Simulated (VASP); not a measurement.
BiB2Sb:

```xyz
4
Lattice="3.7932 0.0000 0.0000 0.0000 3.7932 0.0000 0.0000 0.0000 5.3646" Properties=species:S:1:pos:R:3 pbc="T T T"
Sb    0.0000    0.0000    0.0000
B     0.0000    1.8966    4.0868
B     1.8966    0.0000    1.2777
Bi    1.8966    1.8966    2.6823
```

Base run:

```yaml
Program: VASP 6.6.1
Functional: r2SCAN
Potentials_or_basis: VASP PAW PBE potentials, release 64 (Sb, B, Bi_d)
Cutoff: 550 eV
k_mesh: 6 × 6 × 4
Occupations: gaussian, width 0.01 eV
Spin: no spin polarisation
```

Its results: band gap on the k mesh 0.75 eV (least direct gap 0.97 eV); pressure 0.2 GPa; largest force 0.050 eV/Å.

Problem. The run is repeated on the same cell with these changes: functional from r2SCAN to PBE; cutoff from 550 eV to 500 eV. What comes out?

Solution. Band gap on the k mesh 0.64 eV (least direct gap 0.85 eV); pressure 1.5 GPa; largest force 0.035 eV/Å.

Caveats: spin-orbit coupling is left out, which moves the levels of the heavy elements; the PAW data sets were made with another functional, which shifts forces and pressure a little (at least some runs).

A k mesh can miss the band edges.

Wall time of the runs with 4 atoms in the input: PBE single point, 19 s; r2SCAN single point, 3.1 min. They ran on one MPI rank of Intel Xeon 8481C. Launch command: `mpirun -np 1 vasp_std > vasp.out`. Each time covers all that its run computed. The hosts were shared, so the times are rough.
